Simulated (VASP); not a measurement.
# ZrS2 (P-3m1) in VASP: notebook

ZrS2 is run at these levels: PBE+D3(BJ); tasks: phonons.

All numbers are computed with VASP 6.6.1; they aren't measurements. Logs are shortened: lines on timing, memory, paths and dates and some standing lists are left out, and cuts for length are marked.

## (1) The cell of the first run

The structure is trigonal, space group P-3m1 (No. 164). Conventional cell: a = 3.514 Å, b = 3.514 Å, c = 5.326 Å, α = 90.00°, β = 90.00°, γ = 120.00°. Zr (site symmetry -3m) has 6 S at 2.51 Å within 3.3 Å. Within 3.3 Å of S (site symmetry 3m) lie 3 Zr at 2.51 Å and 3 S at 3.11 Å.

## (2) Phonons, PBE+D3(BJ)

Contents of INCAR:

```
PREC     = Accurate       # precision mode
ENCUT    = 500            # plane-wave cutoff, eV
EDIFF    = 1E-8           # SCF threshold, eV
ISMEAR   = -1             # smearing method
SIGMA    = 0.15           # smearing width, eV
LREAL    = F              # projectors in reciprocal space
LASPH    = T              # aspherical terms in the spheres
NELM     = 120            # most SCF steps
ALGO     = Normal         # electronic algorithm
ISIF     = 2              # what is computed and relaxed
LWAVE    = F              # write WAVECAR
LCHARG   = F              # write CHGCAR
GGA      = PE             # functional
IVDW     = 12             # dispersion correction
NBANDS   = 19             # bands
IBRION   = 6              # ionic algorithm
NFREE    = 2            
POTIM    = 0.015          # step
NSW      = 1              # ionic steps
GGA_COMPAT= F
```

Contents of KPOINTS:

```
Automatic mesh
0
Gamma
  12 12 8
```

Contents of POSCAR:

```
ZrS2
1.0
    3.5136248984      0.0000000000      0.0000000000
   -1.7568124492      3.0428884214      0.0000000000
    0.0000000000      0.0000000000      5.3262281442
Zr S
1 2
Direct
    0.0000000000      0.0000000000      0.0000000000
    0.3333333333      0.6666666667      0.2790380930
    0.6666666667      0.3333333333      0.7209619070
```

Potentials or basis: VASP PAW PBE potentials, release 64 (Zr_sv, S).

The run is started by

```console
$ cat potpaw_PBE.64/Zr_sv/POTCAR potpaw_PBE.64/S/POTCAR > POTCAR
$ mpirun -np 1 vasp_std > vasp.out
```

OUTCAR:

```text
PREC = Accurate
   ENCUT = 500
   EDIFF = 1E-8
   ISMEAR = -1
   LREAL = F
   LASPH = T
   NELM = 120
   ISIF = 2
   GGA = PE
   IVDW = 12
   IBRION = 6
   NFREE = 2
   POTIM = 0.015
   NSW = 1
 IVDW          = 12

 ion  position               nearest neighbor table
   1  0.000  0.000  0.000-   2 2.51   3 2.51   3 2.51   2 2.51   3 2.51   2 2.51
   2  0.333  0.667  0.279-   1 2.51   1 2.51   1 2.51
   3  0.667  0.333  0.721-   1 2.51   1 2.51   1 2.51

  LATTYP: Found a hexagonal cell.
 ALAT       =     3.5136248984
 C/A-ratio  =     1.5158784157

  Lattice vectors:

 A1 = (   3.5136248984,   0.0000000000,   0.0000000000)
 A2 = (  -1.7568124492,   3.0428884214,   0.0000000000)
 A3 = (   0.0000000000,   0.0000000000,   5.3262281442)

Analysis of symmetry for initial positions (statically):
=====================================================================
 Subroutine PRICEL returns:
 Original cell was already a primitive cell.

 Routine SETGRP: Setting up the symmetry group for a
 hexagonal supercell.

 Subroutine GETGRP returns: Found 12 space group operations
 (whereof 12 operations were pure point group operations)
 out of a pool of 24 trial point group operations.

The static configuration has the point symmetry D_3d.

Analysis of symmetry for dynamics (positions and initial velocities):
=====================================================================
 Subroutine PRICEL returns:
 Original cell was already a primitive cell.

 Routine SETGRP: Setting up the symmetry group for a
 hexagonal supercell.

 Subroutine GETGRP returns: Found 12 space group operations
 (whereof 12 operations were pure point group operations)
 out of a pool of 24 trial point group operations.

The dynamic configuration has the point symmetry D_3d.

 Subroutine INISYM returns: Found 12 space group operations
 (whereof 12 operations are pure point group operations),
 and found     1 'primitive' translations

----------------------------------------------------------------------------------------

                                     Primitive cell

  volume of cell :      56.9457

  direct lattice vectors                    reciprocal lattice vectors
     3.513624898  0.000000000  0.000000000     0.284606362  0.164317560  0.000000000
    -1.756812449  3.042888421  0.000000000     0.000000000  0.328635120  0.000000000
     0.000000000  0.000000000  5.326228144     0.000000000  0.000000000  0.187750125

  length of vectors
     3.513624898  3.513624898  5.326228144     0.328635120  0.328635120  0.187750125

  position of ions in fractional coordinates (direct lattice)
     0.000000000  0.000000000  0.000000000
     0.333333333  0.666666667  0.279038093
     0.666666667  0.333333333  0.720961907

  ion indices of the primitive-cell ions
   primitive index   ion index
                 1           1
                 2           2
                 3           3

----------------------------------------------------------------------------------------

 KPOINTS: Automatic mesh

Automatic generation of k-mesh.
 Grid dimensions read from file:
 generate k-points for:   12   12    8

 Generating k-lattice:

  Cartesian coordinates                     Fractional coordinates (reciprocal lattice)
     0.023717197  0.013693130  0.000000000     0.083333333  0.000000000  0.000000000
     0.000000000  0.027386260  0.000000000     0.000000000  0.083333333  0.000000000
     0.000000000  0.000000000  0.023468766     0.000000000  0.000000000  0.125000000

  Length of vectors
     0.027386260  0.027386260  0.023468766

  Shift w.r.t. Gamma in fractional coordinates (k-lattice)
     0.000000000  0.000000000  0.000000000

 Subroutine IBZKPT returns following result:
 ===========================================

 Found    131 irreducible k-points:

 Following reciprocal coordinates:
            Coordinates               Weight
  0.000000  0.000000  0.000000      1.000000
  0.083333  0.000000  0.000000      6.000000
  0.166667  0.000000  0.000000      6.000000
  0.250000  0.000000  0.000000      6.000000
  0.333333  0.000000  0.000000      6.000000
  0.416667  0.000000  0.000000      6.000000
[... 16 lines left out ...]
  0.166667  0.000000  0.125000      6.000000
  0.000000  0.166667  0.125000      6.000000
 [... further k-points ...]
   k-points           NKPTS =    131   k-points in BZ     NKDIM =    131   number of bands    NBANDS=     19
   number of dos      NEDOS =    301   number of ions     NIONS =      3
   total plane-waves  NPLWV =  31360
   dimension x,y,z NGX =    28 NGY =   28 NGZ =   40
   dimension x,y,z NGXF=    56 NGYF=   56 NGZF=   80
   ions per type =               1   2
   NGX,Y,Z   is equivalent  to a cutoff of  13.25, 13.25, 12.49 a.u.
   NGXF,Y,Z  is equivalent  to a cutoff of  26.50, 26.50, 24.97 a.u.
 SYSTEM =  unknown system
   PREC   = accura    normal or accurate (medium, high low for compatibility)
   ISTART =      0    job   : 0-new  1-cont  2-samecut
   ICHARG =      2    charge: 1-file 2-atom 10-const
   ISPIN  =      1    spin polarized calculation?
   LNONCOLLINEAR =      F non collinear calculations
   LSORBIT =      F    spin-orbit coupling
   LASPH  =      T    aspherical Exc in radial PAW
   ENCUT  =  500.0 eV  36.75 Ry    6.06 a.u.   6.41  6.41  9.71*2*pi/ulx,y,z
   NELM   =    120;   NELMIN=  2; NELMDL= -5     # of ELM steps
   EDIFF  = 0.1E-07   stopping-criterion for ELM
   LREAL  =      F    real-space projection
   EDIFFG = 0.1E-06   stopping-criterion for IOM
   NSW    =     73    number of steps for IOM
   IBRION =      6    ionic relax: 0-MD 1-quasi-New 2-CG
   NFREE  =      2    steps in history (QN), initial steepest desc. (CG)
   ISIF   =      2    stress and relaxation
   ISYM   =      2    0-nonsym 1-usesym 2-fastsym
   POTIM  = 0.0150    time-step for ionic-motion
   TEBEG  =    0.0;   TEEND  =   0.0 temperature during run
   PSTRESS=    0.0 pullay stress
   NELECT =      24.0000    total number of electrons
   NUPDOWN=      -1.0000    fix difference up-down
   EMIN   =  10.00;   EMAX   =-10.00  energy-range for DOS
   EFERMI =   0.00;   METHOD = LEGACY
   ISMEAR =    -1;   SIGMA  =   0.15  broadening in eV -4-tet -1-fermi 0-gaus
   EFERMI_NEDOS =   21; number of points for ismear=-14 and -15
   IALGO  =     38    algorithm
   IMIX   =      4    mixing-type and parameters
     AMIX     =   0.40;   BMIX     =  1.00
     AMIX_MAG =   1.60;   BMIX_MAG =  1.00
  volume/ion in A,a.u.               =      18.98       128.10
  Fermi-wavevector in a.u.,A,eV,Ry     =   1.227415  2.319478 20.497833  1.506548
  Thomas-Fermi vector in A             =   2.362379
   LORBIT       =      0    0 simple, 1 ext, 2 COOP (PROOUT), +10 PAW based schemes
   GGA     = PE    functional components
   LHFCALC =     F    Hartree Fock is set to
   AEXX    =    0.0000 exact exchange contribution
   IVDW    =    12    specifies the selected vdW correction
   LEPSILON=     F    determine dielectric tensor
   LRPA    =     F    only Hartree local field effects (RPA)
 finite differences with symmetry
 non-spin polarized calculation
  energy-cutoff  :      500.00
  volume of cell :       56.95
 maximum number of plane-waves:      1471
 NGX is ok and might be reduce to    28

--------------------------------------- Ionic step        1  -------------------------------------------

 number of electron      23.9999999 magnetization

 Free energy of the ion-electron system (eV)
  ---------------------------------------------------
  ext. energy  EPLUGINS =         0.00000000
  ---------------------------------------------------
  free energy    TOTEN  =       -21.01415346 eV

  energy without entropy =      -20.99438255  energy(sigma->0) =      -21.00426801

------------------------ aborting loop because EDIFF is reached ----------------------------------------

 Edisp (eV)   -1.26906

 E8    (eV) :    -0.5410
[... 319 lines left out ...]
--------------------------------------- Ionic step        9  -------------------------------------------

 number of electron      24.0000000 magnetization

 Free energy of the ion-electron system (eV)
  ---------------------------------------------------
  ext. energy  EPLUGINS =         0.00000000
  ---------------------------------------------------
  free energy    TOTEN  =       -21.01296781 eV

  energy without entropy =      -20.99384875  energy(sigma->0) =      -21.00340828

 E-fermi :   7.1894     XC(G=0): -10.5864

 val. band max:        6.9527558636   @ k =   0.0833   0.0833   0.0000
 cond. band min:       7.2303519723   @ k =   0.0833   0.0000   0.0000
 fundamental gap:      0.2775961087
 Fermi energy:         7.1894174228

 k-point     1 :       0.0000    0.0000    0.0000
  band No.  band energies     occupation
      1     -41.8752      2.00000
      2     -20.0270      2.00000
      3     -19.7962      2.00000
      4     -19.7962      2.00000
      5      -6.7300      2.00000
      6      -4.4196      2.00000
[... 505 lines left out ...]
      6      -4.6114      2.00000
[... 11 lines left out ...]
     18      13.7602      0.00000
     19      15.1791      0.00000

 [... further k-points ...]

------------------------ aborting loop because EDIFF is reached ----------------------------------------

 Edisp (eV)   -1.26886

 E8    (eV) :    -0.5409
[... 26 lines left out ...]
  FREE ENERGIE OF THE ION-ELECTRON SYSTEM (eV)
  ---------------------------------------------------
  free  energy   TOTEN  =       -22.2818234134 eV

  energy  without entropy=      -22.2627043504  energy(sigma->0) =      -22.27226388

 INTERNAL STRAIN TENSORS FROM DISPLACED ATOMS
 ============================================

 INTERNAL STRAIN TENSOR FOR ION    1 for displacements in x,y,z  (eV/Angst):
          X           Y           Z          XY          YZ          ZX
  --------------------------------------------------------------------------------
  x     0.00000     0.00000     0.00000     0.00000     0.00000     0.00000
  y     0.00000     0.00000     0.00000     0.00000     0.00000     0.00000
  z     0.00000     0.00000     0.00000     0.00000     0.00000     0.00000

 INTERNAL STRAIN TENSOR FOR ION    3 for displacements in x,y,z  (eV/Angst):
          X           Y           Z          XY          YZ          ZX
  --------------------------------------------------------------------------------
  x    -0.00000     0.00000     0.00000    -4.50772     0.00000    10.67246
  y    -4.50772     4.50772     0.00000     0.00000    10.67246     0.00000
  z    11.15879    11.15879    14.01419     0.00000     0.00000     0.00000

 Eigenvectors and eigenvalues of the dynamical matrix
 ----------------------------------------------------

   1 f  =   10.818201 THz    67.972761 2PiTHz  360.856341 cm-1    44.740464 meV
             X         Y         Z           dx          dy          dz
      0.000000  0.000000  0.000000    -0.000000   -0.000000   -0.000000
     -0.000000  2.028592  1.486221    -0.000000   -0.000000   -0.707107
      1.756812  1.014296  3.840008     0.000000    0.000000    0.707107
[... 43 lines left out ...]
   9 f/i=    0.001904 THz     0.011963 2PiTHz    0.063512 cm-1     0.007874 meV
             X         Y         Z           dx          dy          dz
      0.000000  0.000000  0.000000     0.127830    0.755329    0.000000
     -0.000000  2.028592  1.486221     0.075840    0.448127    0.000000
      1.756812  1.014296  3.840008     0.075840    0.448127    0.000000

 ELASTIC MODULI CONTR FROM IONIC RELAXATION (kBar)
 Direction    XX          YY          ZZ          XY          YZ          ZX
 --------------------------------------------------------------------------------
 XX        -595.8401   -316.7797   -573.0744     -0.0000    330.3509      0.0000
 YY        -316.7797   -595.8401   -573.0744      0.0000   -330.3509     -0.0000
 ZZ        -573.0744   -573.0744   -719.7175      0.0000      0.0000     -0.0000
 XY          -0.0000      0.0000      0.0000   -139.5302      0.0000    330.3508
 YZ         330.3509   -330.3509      0.0000      0.0000   -782.1369     -0.0000
 ZX           0.0000     -0.0000     -0.0000    330.3508     -0.0000   -782.1367
 --------------------------------------------------------------------------------
```

Wall time 24 min (1 thread of Oxide Virtual Turin-like, shared host); peak memory 0.87 GiB.

What came out:

```yaml
Highest_phonon_frequency_at_Γ_LO-TO_splitting_left_out: 361 cm⁻¹
Dispersion_energy_per_atom: -0.423 eV
```

Phonon frequencies in cm⁻¹ (negative: imaginary):
```
              q point                    frequencies
(0.000, 0.000, 0.000)  0 0 0 189 189 264 264 355 361
```

Caveat: the cell stands under pressure or tension, which shifts response properties.

## (3) Phonons, PBE+D3(BJ)

Contents of INCAR:

```
ALGO = Normal
EDIFF = 1E-8
ENCUT = 500
GGA = PE
GGA_COMPAT = F
IBRION = 6
ISIF = 2
ISMEAR = 0
IVDW = 12
KPAR = 4
LASPH = T
LCHARG = F
LREAL = F
LWAVE = F
NELM = 120
NFREE = 2
NSW = 1
POTIM = 0.015
PREC = Accurate
SIGMA = 0.05
```

Contents of KPOINTS:

```
k-points
0
Gamma
  12 12 4
```

Contents of POSCAR:

```
ZrS2
1.0
    3.6350197006      0.0000000000      0.0000000000
   -1.8175098503      3.1480194040      0.0000000000
    0.0000000000      0.0000000000     11.4454908644
Zr S
2 4
Direct
    0.0000000000      0.0000000000      0.0000000000
    0.0000000000      0.0000000000      0.5000000000
    0.3333333333      0.6666666667      0.1276226942
    0.3333333333      0.6666666667      0.6276226942
    0.6666666667      0.3333333333      0.3723773058
    0.6666666667      0.3333333333      0.8723773058
```

Potentials or basis: VASP PAW PBE potentials, release 64 (Zr_sv, S).

The run is started by

```console
$ cat potpaw_PBE.64/Zr_sv/POTCAR potpaw_PBE.64/S/POTCAR > POTCAR
$ mpirun -np 4 vasp_std > vasp.out
```

OUTCAR:

```text
EDIFF = 1E-8
   ENCUT = 500
   GGA = PE
   IBRION = 6
   ISIF = 2
   ISMEAR = 0
   IVDW = 12
   LASPH = T
   LREAL = F
   NELM = 120
   NFREE = 2
   NSW = 1
   POTIM = 0.015
   PREC = Accurate
 IVDW          = 12

 ion  position               nearest neighbor table
   1  0.000  0.000  0.000-   3 2.56   6 2.56   6 2.56   3 2.56   6 2.56   3 2.56
   2  0.000  0.000  0.500-   4 2.56   5 2.56   5 2.56   4 2.56   5 2.56   4 2.56
   3  0.333  0.667  0.128-   1 2.56   1 2.56   1 2.56
   4  0.333  0.667  0.628-   2 2.56   2 2.56   2 2.56
   5  0.667  0.333  0.372-   2 2.56   2 2.56   2 2.56
   6  0.667  0.333  0.872-   1 2.56   1 2.56   1 2.56

  LATTYP: Found a hexagonal cell.
 ALAT       =     3.6350197006
 C/A-ratio  =     3.1486736819

  Lattice vectors:

 A1 = (   3.6350197006,   0.0000000000,   0.0000000000)
 A2 = (  -1.8175098503,   3.1480194040,   0.0000000000)
 A3 = (   0.0000000000,   0.0000000000,  11.4454908644)

[... 1352 lines left out ...]

  energy  without entropy=      -44.9133902338  energy(sigma->0) =      -44.91339023

 INTERNAL STRAIN TENSORS FROM DISPLACED ATOMS
 ============================================

 INTERNAL STRAIN TENSOR FOR ION    1 for displacements in x,y,z  (eV/Angst):
          X           Y           Z          XY          YZ          ZX
  --------------------------------------------------------------------------------
  x     0.00000     0.00000     0.00000     0.00000     0.00000     0.00000
  y     0.00000     0.00000     0.00000     0.00000     0.00000     0.00000
  z     0.00000     0.00000     0.00000     0.00000     0.00000     0.00000

 INTERNAL STRAIN TENSOR FOR ION    6 for displacements in x,y,z  (eV/Angst):
          X           Y           Z          XY          YZ          ZX
  --------------------------------------------------------------------------------
  x     0.00000     0.00000    -0.00000    -3.55101    -0.00000    10.19634
  y    -3.55101     3.55101     0.00000     0.00000    10.19634     0.00000
  z     9.85170     9.85170    15.03485    -0.00000     0.00000     0.00000

 Eigenvectors and eigenvalues of the dynamical matrix
 ----------------------------------------------------

   1 f  =   10.430241 THz    65.535135 2PiTHz  347.915377 cm-1    43.135990 meV
             X         Y         Z           dx          dy          dz
      0.000000  0.000000  0.000000     0.000000   -0.000000   -0.440922
      0.000000  0.000000  5.722745     0.000000   -0.000000    0.440922
     -0.000000  2.098680  1.460704     0.000000   -0.000000    0.390889
     -0.000000  2.098680  7.183450     0.000000   -0.000000   -0.390889
      1.817510  1.049340  4.262041    -0.000000    0.000000   -0.390889
      1.817510  1.049340  9.984786    -0.000000    0.000000    0.390889
[... 145 lines left out ...]
  18 f/i=    0.003216 THz     0.020208 2PiTHz    0.107283 cm-1     0.013301 meV
             X         Y         Z           dx          dy          dz
      0.000000  0.000000  0.000000     0.002226   -0.541531    0.000000
      0.000000  0.000000  5.722745     0.002226   -0.541531    0.000000
     -0.000000  2.098680  1.460704     0.001321   -0.321509    0.000000
     -0.000000  2.098680  7.183450     0.001321   -0.321509    0.000000
      1.817510  1.049340  4.262041     0.001321   -0.321509    0.000000
      1.817510  1.049340  9.984786     0.001321   -0.321509    0.000000

 ELASTIC MODULI CONTR FROM IONIC RELAXATION (kBar)
 Direction    XX          YY          ZZ          XY          YZ          ZX
 --------------------------------------------------------------------------------
 XX        -473.7667   -306.2935   -595.2321      0.0000    240.4403     -0.0000
 YY        -306.2935   -473.7667   -595.2321     -0.0000   -240.4403      0.0000
 ZZ        -595.2321   -595.2321   -908.3947     -0.0000      0.0000      0.0000
 XY           0.0000     -0.0000     -0.0000    -83.7366     -0.0000    240.4402
 YZ         240.4403   -240.4403      0.0000     -0.0000   -690.3976      0.0000
 ZX          -0.0000      0.0000      0.0000    240.4402      0.0000   -690.3972
 --------------------------------------------------------------------------------
```

Wall time 22 min (4 MPI ranks of Oxide Virtual Turin-like, shared host); peak memory 1.3 GiB.

Results:

```yaml
Highest_phonon_frequency_at_Γ_LO-TO_splitting_left_out: 348 cm⁻¹
Dispersion_energy_per_atom: -0.363 eV
```

Phonon frequencies in cm⁻¹ (negative: imaginary):
| q point | frequencies |
| --- | --- |
| (0.000, 0.000, 0.000) | 0 0 0 33 33 65 157 157 163 163 247 247 250 250 311 321 324 348 |
